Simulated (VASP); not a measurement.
Set up this calculation in VASP 6.6.1, as the native input.

* Task: relaxation of cell and atoms
* Functional: PBE
* Potentials or basis: VASP PAW PBE potentials, release 64 (Sr_sv, Ru_pv, N)
* Cutoff: 600 eV
* k mesh: 4 × 4 × 4
* Occupations: gaussian, width 0.1 eV
* Spin: collinear spin, ferromagnetic start
* Starting moments: [0.0, 1.0, 0.0, 0.0] μB
* Dipole correction: no
* Further INCAR settings: ALGO = Normal; EDIFF = 1e-07; IBRION = 2; EDIFFG = -0.04; NSW = 90; ISIF = 3

The structure of SrRuN2 lies in POSCAR:

```
SrRuN2
1.0
    3.9600000000      0.0000000000      0.0000000000
    0.0000000000      3.9600000000      0.0000000000
    0.0000000000      0.0000000000      3.8647639000
Sr Ru N
1 1 2
Direct
    0.5000000000      0.5000000000      0.5000000000
    0.0000000000      0.0000000000      0.0000000000
    0.5000000000      0.0000000000      0.0000000000
    0.0000000000      0.5000000000      0.0000000000
```

These files were run (other wordings do the same):

INCAR

```
ALGO = Normal ; EDIFF = 1E-7
EDIFFG = -0.04 ; ENCUT = 600
GGA = PE ; IBRION = 2
ISIF = 3 ; ISMEAR = 0
ISPIN = 2 ; LASPH = True
LCHARG = False ; LMAXMIX = 4
LORBIT = 11 ; LREAL = False
LWAVE = False ; MAGMOM = 0 1 0 0
NELM = 150 ; NSW = 90
PREC = Accurate ; SIGMA = 0.1
```

KPOINTS

```
k-points
0
Gamma
  4 4 4
```

Potentials or basis: VASP PAW PBE potentials, release 64 (Sr_sv, Ru_pv, N).

Command:

```bash
$ cat potpaw_PBE.64/Sr_sv/POTCAR potpaw_PBE.64/Ru_pv/POTCAR potpaw_PBE.64/N/POTCAR > POTCAR
$ mpirun -np 1 vasp_std > vasp.out
```

Results of the run:

```json
{
 "Relaxed volume": "14.89 Å³/atom",
 "Relaxed cell": "a = 3.868 Å, b = 3.868 Å, c = 3.982 Å, α = 90.00°, β = 90.00°, γ = 90.00°",
 "Space group after relaxing (to 0.1 Å)": "P4/mmm (No. 123)",
 "Energy gained by relaxing": "23.8 meV/atom",
 "Ionic steps": "9",
 "Pressure after relaxing": "0.0 GPa",
 "Band gap on the k mesh": "zero (filled and empty bands overlap)",
 "Net moment": "0.00 μB per cell",
 "Valence electrons inside the program's atomic spheres": "Sr 8.04; Ru 12.72; N 3.64"
}
```

Caveat: the k points lie up to 0.41 Å⁻¹ apart in the final cell, too coarse for converged energies and pressures of a metal.

Wall time 2.9 min on 1 thread of Intel(R) Xeon(R) 6975P-C (Granite Rapids), with other jobs on the host, peak memory 0.24 GiB.
